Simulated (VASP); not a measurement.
Input of a VASP 6.6.1 run:

File INCAR:

```
PREC = Accurate ; ENCUT = 520
EDIFF = 1E-7 ; ISMEAR = 0
SIGMA = 0.02 ; LREAL = Auto
LASPH = True ; NELM = 60
ALGO = Normal ; ISIF = 2
LWAVE = False ; LCHARG = False
GGA = PE ; NBANDS = 48
```

The input KPOINTS:

```
regular mesh
0
Gamma
  2 2 2
```

The input POSCAR:

```
Si
1.0
    0.0000000000      5.4300000000      5.4300000000
    5.4300000000      0.0000000000      5.4300000000
    5.4300000000      5.4300000000      0.0000000000
Si
17
Direct
    0.0006656538      0.0046953039     -0.0058759669
    0.1170036832      0.1279537753      0.1267977901
   -0.0160159300      0.0049413444      0.5058744936
    0.1214593923      0.1351571823      0.6220708103
    0.0006676796      0.5002258748     -0.0058752302
    0.1314159300      0.6309873849      0.1063223757
    0.0068818600      0.5064820442      0.4798765193
    0.1214652855      0.6210369245      0.6220651013
    0.4924344383     -0.0079935543      0.0232581952
    0.6283997238      0.1279767035      0.1267488950
    0.5053491713      0.0050160221      0.5058362799
    0.6155325967      0.1150244936      0.6541027624
    0.5051205341      0.5002463168     -0.0059058011
    0.6284017495      0.6165803867      0.1267465009
    0.5053726519      0.4834879374      0.5058380295
    0.6355484346      0.6210694291      0.6220281768
    0.3634161142      0.8629118785      0.4104514733
```

Potentials or basis: VASP PAW PBE potentials, release 64 (Si).

Launch:

```sh
$ cat potpaw_PBE.64/Si/POTCAR > POTCAR
$ mpirun -np 1 vasp_std > vasp.out
```

Task: Predict the largest force.

Result: 0.173 eV/Å.

Task: What does it give for the pressure?

Result: 5.2 GPa.

Task: Predict the band gap on the k mesh.

Result: Zero (bands 34 and 35 overlap by 0.18 eV).

Forces on the atoms (eV/Å):
```
Si   0.010  0.026 -0.026
Si  -0.006  0.020  0.007
Si  -0.016  0.042  0.016
Si  -0.003  0.030 -0.030
Si   0.026  0.026 -0.010
Si   0.044  0.043 -0.044
Si   0.044  0.044 -0.044
Si   0.030  0.031  0.004
Si  -0.068 -0.068  0.068
Si  -0.006 -0.007 -0.019
Si  -0.017 -0.016 -0.043
Si  -0.056 -0.057  0.056
Si   0.025  0.010 -0.026
Si   0.019 -0.005  0.005
Si   0.044 -0.017  0.018
Si   0.031 -0.004 -0.031
Si  -0.101 -0.099  0.100
```

Caveat: the k points lie up to 0.50 Å⁻¹ apart.

The PBE single point behind this (17 atoms in its input) took 2.1 min of wall time on one MPI rank of Intel Xeon 6975P-C (Granite Rapids). The host was shared with other jobs, which can slow a run.
